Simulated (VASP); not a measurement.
Runs of VASP 6.6.1 on TiSi. The structure is that of space group Cmmm (No. 65), or close to it. The cells are those of the table. 

```tsv
cell	gap on the mesh (eV)	pressure (GPa)
a = 2.748, b = 2.748, c = 3.861 Å, angles 90.0, 90.0, 98.8°, 2 atoms	none	-2.8
a = 2.748, b = 2.748, c = 3.918 Å, angles 90.0, 90.0, 98.8°, 2 atoms	none	-4.9
a = 2.832, b = 2.832, c = 3.690 Å, angles 90.0, 90.0, 98.8°, 2 atoms	none	-3.2
a = 2.790, b = 2.790, c = 3.690 Å, angles 90.0, 90.0, 98.8°, 2 atoms	none	0.5
a = 2.790, b = 2.790, c = 3.747 Å, angles 90.0, 90.0, 98.8°, 2 atoms	none	-2.0
a = 2.790, b = 2.790, c = 3.861 Å, angles 90.0, 90.0, 98.8°, 2 atoms	none	(a)
a = 2.748, b = 2.748, c = 3.804 Å, angles 90.0, 90.0, 98.8°, 2 atoms	none	(b)
```

Alike in all rows: task single point; level PBEsol; potentials or basis VASP PAW PBE potentials, release 64 (Ti_sv, Si); no spin polarisation; k mesh 18 × 18 × 12; cutoff (eV) 520; smearing gaussian 0.15 eV.

**Question.** Estimate the missing entries.

**Answer.** (a) -6.4; (b) -0.4.

Caveats: the PAW data sets were made with another functional, which shifts forces and pressure a little; the stress differs along the axes, from -8 to -3 GPa (at least some runs); the stress differs along the axes, from -5 to 0 GPa (at least some runs); the stress differs along the axes, from -2 to 4 GPa (at least some runs); the cell stands under tension (at least some runs).

A gap of «none» marks levels without a gap at the run's occupations.

Cost: 7 timed runs behind this (PBEsol single point; inputs of 2 atoms) took 70 to 87 s of wall time each (median 76 s), on one MPI rank of Intel Xeon 6975P-C (Granite Rapids). Launch command: `mpirun -np 1 vasp_std > vasp.out`. The hosts were shared with other jobs, which can slow a run.
